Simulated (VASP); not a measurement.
# SiTe (Pnma) in VASP: single point with r2SCAN

Aim: the single point of SiTe with r2SCAN.

Everything below comes from runs of VASP 6.6.1. Logs are shortened: lines on timing, memory, paths and dates and some standing lists are left out, and cuts for length are marked.

## 1. The cell of the first run

The structure is orthorhombic, space group Pnma (No. 62). Conventional cell: a = 7.305 Å, b = 3.891 Å, c = 5.648 Å, α = 90.00°, β = 90.00°, γ = 90.00°. Within 3.5 Å of Si (site symmetry m) lie 7 Te at 2.66 to 3.37 Å and 2 Si at 2.94 Å. Te (site symmetry m) has 7 Si at 2.66 to 3.37 Å and 6 Te at 3.48 to 3.62 Å within 3.7 Å.

## 2. Single point, r2SCAN

POSCAR reads:

```
SiTe
1.0
    7.3047650000      0.0000000000      0.0000000000
    0.0000000000      3.8906870000      0.0000000000
    0.0000000000      0.0000000000      5.6483310000
Si Te
4 4
Direct
    0.0703000000      0.2500000000      0.8267000000
    0.4297000000      0.7500000000      0.3267000000
    0.5703000000      0.2500000000      0.6733000000
    0.9297000000      0.7500000000      0.1733000000
    0.1716000000      0.2500000000      0.3742800000
    0.3284000000      0.7500000000      0.8742800000
    0.6716000000      0.2500000000      0.1257200000
    0.8284000000      0.7500000000      0.6257200000
```

INCAR.step1 reads:

```
ALGO     = Normal         # electronic algorithm
EDIFF    = 1E-5           # SCF threshold, eV
ENCUT    = 550            # plane-wave cutoff, eV
GGA      = PE             # functional
GGA_COMPAT= False        
ISMEAR   = 0              # smearing method
LASPH    = True           # aspherical terms in the spheres
LCHARG   = False          # write CHGCAR
LREAL    = False          # projectors in reciprocal space
LWAVE    = True           # write WAVECAR
NBANDS   = 30             # bands
NELM     = 120            # most SCF steps
PREC     = Accurate       # precision mode
SIGMA    = 0.0547         # smearing width, eV
```

INCAR.step2 reads:

```
ALGO     = Normal         # electronic algorithm
EDIFF    = 1E-6           # SCF threshold, eV
ENCUT    = 550            # plane-wave cutoff, eV
GGA_COMPAT= False        
ISIF     = 2              # what is computed and relaxed
ISMEAR   = 0              # smearing method
ISTART   = 1            
LASPH    = True           # aspherical terms in the spheres
LCHARG   = True           # write CHGCAR
LELF     = True           # ELF
LMIXTAU  = True         
LREAL    = False          # projectors in reciprocal space
LVHAR    = True         
LWAVE    = False          # write WAVECAR
METAGGA  = R2SCAN         # meta-GGA
NBANDS   = 30             # bands
NELM     = 120            # most SCF steps
PREC     = Accurate       # precision mode
SIGMA    = 0.0547         # smearing width, eV
```

KPOINTS reads:

```
k-points
0
Gamma
  4 7 5
```

Potentials or basis: VASP PAW PBE potentials, release 64 (Si, Te).

The run is started by

```sh
> cat potpaw_PBE.64/Si/POTCAR potpaw_PBE.64/Te/POTCAR > POTCAR
> cp INCAR.step1 INCAR
> mpirun -np 1 vasp_std > vasp.out
> cp INCAR.step2 INCAR
> mpirun -np 1 vasp_std > vasp.out
```

OUTCAR:

```text
EDIFF = 1E-6
   ENCUT = 550
   ISIF = 2
   ISMEAR = 0
   ISTART = 1
   LASPH = True
   LREAL = False
   METAGGA = R2SCAN
   NELM = 120
   PREC = Accurate

 ion  position               nearest neighbor table
   1  0.070  0.250  0.827-   5 2.66   6 2.72   6 2.72   8 2.86   8 2.86   4 2.94   4 2.94   5 3.18
                             7 3.37
   2  0.430  0.750  0.327-   6 2.66   5 2.72   5 2.72   7 2.86   7 2.86   3 2.94   3 2.94   6 3.18
                             8 3.37
   3  0.570  0.250  0.673-   7 2.66   8 2.72   8 2.72   6 2.86   6 2.86   2 2.94   2 2.94   7 3.18
                             5 3.37
   4  0.930  0.750  0.173-   8 2.66   7 2.72   7 2.72   5 2.86   5 2.86   1 2.94   1 2.94   8 3.18
                             6 3.37
   5  0.172  0.250  0.374-   1 2.66   2 2.72   2 2.72   4 2.86   4 2.86   1 3.18   3 3.37   8 3.48
                             8 3.48   6 3.62   6 3.62   6 3.62   6 3.62
   6  0.328  0.750  0.874-   2 2.66   1 2.72   1 2.72   3 2.86   3 2.86   2 3.18   4 3.37   7 3.48
                             7 3.48   5 3.62   5 3.62   5 3.62   5 3.62
   7  0.672  0.250  0.126-   3 2.66   4 2.72   4 2.72   2 2.86   2 2.86   3 3.18   1 3.37   6 3.48
                             6 3.48   8 3.62   8 3.62   8 3.62   8 3.62
   8  0.828  0.750  0.626-   4 2.66   3 2.72   3 2.72   1 2.86   1 2.86   4 3.18   2 3.37   5 3.48
                             5 3.48   7 3.62   7 3.62   7 3.62   7 3.62

  LATTYP: Found a simple orthorhombic cell.
 ALAT       =     3.8906870000
 B/A-ratio  =     1.4517567206
 C/A-ratio  =     1.8775000405

  Lattice vectors:

 A1 = (   0.0000000000,   3.8906870000,   0.0000000000)
 A2 = (   0.0000000000,   0.0000000000,   5.6483310000)
 A3 = (   7.3047650000,   0.0000000000,   0.0000000000)

Analysis of symmetry for initial positions (statically):
=====================================================================
 Subroutine PRICEL returns:
 Original cell was already a primitive cell.

 Routine SETGRP: Setting up the symmetry group for a
 simple orthorhombic supercell.

 Subroutine GETGRP returns: Found  8 space group operations
 (whereof  2 operations were pure point group operations)
 out of a pool of  8 trial point group operations.

The static configuration has the point symmetry S_2 .
 The point group associated with its full space group is D_2h.

Analysis of symmetry for dynamics (positions and initial velocities):
=====================================================================
 Subroutine PRICEL returns:
 Original cell was already a primitive cell.

 Routine SETGRP: Setting up the symmetry group for a
 simple orthorhombic supercell.

[... 126 lines left out ...]
   TEBEG  =    0.0;   TEEND  =   0.0 temperature during run
   PSTRESS=    0.0 pullay stress
   NELECT =      40.0000    total number of electrons
   NUPDOWN=      -1.0000    fix difference up-down
   EMIN   =  10.00;   EMAX   =-10.00  energy-range for DOS
   EFERMI =   0.00;   METHOD = LEGACY
   ISMEAR =     0;   SIGMA  =   0.05  broadening in eV -4-tet -1-fermi 0-gaus
   EFERMI_NEDOS =   21; number of points for ismear=-14 and -15
   IALGO  =     38    algorithm
   IMIX   =      4    mixing-type and parameters
     AMIX     =   0.40;   BMIX     =  1.00
     AMIX_MAG =   1.60;   BMIX_MAG =  1.00
  volume/ion in A,a.u.               =      20.07       135.41
  Fermi-wavevector in a.u.,A,eV,Ry     =   1.030174  1.946747 14.439299  1.061259
  Thomas-Fermi vector in A             =   2.164259
   LORBIT       =      0    0 simple, 1 ext, 2 COOP (PROOUT), +10 PAW based schemes
   METAGGA = R2SCAN    functional components
   LHFCALC =     F    Hartree Fock is set to
   AEXX    =    0.0000 exact exchange contribution
   IVDW    =     0    specifies the selected vdW correction
   LEPSILON=     F    determine dielectric tensor
   LRPA    =     F    only Hartree local field effects (RPA)
 non-spin polarized calculation
 Gauss-broadening in eV      SIGMA  =   0.05
  energy-cutoff  :      550.00
  volume of cell :      160.53
 maximum number of plane-waves:      4728
 NGX is ok and might be reduce to    56

 number of electron      39.9999994 magnetization

 Free energy of the ion-electron system (eV)
  ---------------------------------------------------
  ext. energy  EPLUGINS =         0.00000000
  ---------------------------------------------------
  free energy    TOTEN  =      -132.62382551 eV

  energy without entropy =     -132.62274905  energy(sigma->0) =     -132.62328728

 E-fermi :   9.9160     XC(G=0): -11.2767

 val. band max:        9.9078891343   @ k =   0.0000   0.0000   0.4000
 cond. band min:       9.9828407563   @ k =   0.5000   0.1429   0.0000
 fundamental gap:      0.0749516221
 Fermi energy:         9.9159722377

 k-point     1 :       0.0000    0.0000    0.0000
  band No.  band energies     occupation
      1      -5.9106      2.00000
      2      -3.7687      2.00000
      3      -3.0386      2.00000
      4      -2.1684      2.00000
      5      -0.5531      2.00000
      6       1.8604      2.00000
[... 781 lines left out ...]
     29      14.9062      0.00000
     30      14.9062      0.00000

 [... further k-points ...]

------------------------ aborting loop because EDIFF is reached ----------------------------------------

  FORCE on cell =-STRESS in cart. coord.  units (eV):
  Direction    XX          YY          ZZ          XY          YZ          ZX
  --------------------------------------------------------------------------------------
  -------------------------------------------------------------------------------------
  Total       13.0088738     12.4097384     13.1999191      0.0000000      0.0000000      0.0000000
  in kB      129.8367395    123.8569918    131.7434919      0.0000000      0.0000000      0.0000000
  external PRESSURE =     128.4790744 kB  Pullay stress =       0.0000000 kB

 VOLUME and BASIS-vectors are now :
 -----------------------------------------------------------------------------
  energy-cutoff  :      550.00
  volume of cell :      160.53
      direct lattice vectors                 reciprocal lattice vectors
     7.304765000  0.000000000  0.000000000     0.136896943  0.000000000  0.000000000
     0.000000000  3.890687000  0.000000000     0.000000000  0.257024017  0.000000000
     0.000000000  0.000000000  5.648331000     0.000000000  0.000000000  0.177043449

 POSITION                                       TOTAL-FORCE (eV/Angst)
 -----------------------------------------------------------------------------------
      0.51352      0.97267      4.66948         0.078921      0.000000     -0.043089
      3.13886      2.91802      1.84531        -0.078921      0.000000     -0.043089
      4.16591      0.97267      3.80302         0.078921     -0.000000      0.043089
      6.79124      2.91802      0.97886        -0.078921      0.000000      0.043089
      1.25350      0.97267      2.11406         0.106028     -0.000000     -0.089282
      2.39888      2.91802      4.93822        -0.106028      0.000000     -0.089282
      4.90588      0.97267      0.71011         0.106028     -0.000000      0.089282
      6.05127      2.91802      3.53427        -0.106028      0.000000      0.089282
 -----------------------------------------------------------------------------------
    total drift:                                0.000000      0.000000     -0.000000

  FREE ENERGIE OF THE ION-ELECTRON SYSTEM (eV)
  ---------------------------------------------------
  free  energy   TOTEN  =      -132.6238255097 eV

  energy  without entropy=     -132.6227490512  energy(sigma->0) =     -132.62328728
```

OUTCAR.step1:

```text
EDIFF = 1E-5
   ENCUT = 550
   GGA = PE
   ISMEAR = 0
[... 1049 lines left out ...]
      1.25350      0.97267      2.11406         0.077092      0.000000     -0.153994
      2.39888      2.91802      4.93822        -0.077092     -0.000000     -0.153994
      4.90588      0.97267      0.71011         0.077092     -0.000000      0.153994
      6.05127      2.91802      3.53427        -0.077092     -0.000000      0.153994
 -----------------------------------------------------------------------------------
    total drift:                               -0.000000      0.000000     -0.000000

  FREE ENERGIE OF THE ION-ELECTRON SYSTEM (eV)
  ---------------------------------------------------
  free  energy   TOTEN  =       -30.9926800931 eV

  energy  without entropy=      -30.9916033206  energy(sigma->0) =      -30.99214171
```

It took 7.7 min on 1 thread of Intel Xeon Platinum 8259CL at 2.50GHz (Skylake/Cascade Lake), shared host; peak memory 0.39 GiB.

Results:

- Free energy: -132.6238 eV
- Pressure: 12.8 GPa
- Largest force: 0.139 eV/Å
- Band gap on the k mesh: zero (bands 20 and 21 overlap by 0.60 eV)

Forces on the atoms (eV/Å):
```
Si   0.079  0.000 -0.043
Si  -0.079  0.000 -0.043
Si   0.079  0.000  0.043
Si  -0.079  0.000  0.043
Te   0.106  0.000 -0.089
Te  -0.106  0.000 -0.089
Te   0.106  0.000  0.089
Te  -0.106  0.000  0.089
```

Stress tensor (GPa, compression positive):
```
12.98  0.00  0.00
 0.00 12.39  0.00
 0.00  0.00 13.17
```

Levels at points of the mesh, in eV from the Fermi level:
```csv
k point,band 18,band 19,band 20,band 21,band 22,band 23
"(0.00, 0.00, 0.00)",-1.37,-0.89,-0.73,-0.26,1.62,1.95
"(0.50, 0.00, 0.00)",-1.62,0.25,0.25,1.41,1.41,2.36
```

Caveat: the cell stands under pressure; the PAW data sets were made with another functional, which shifts forces and pressure a little; spin-orbit coupling is left out, which moves the levels of the heavy elements.

The gap in the log of VASP goes by the Fermi energy; the results here count the filled bands.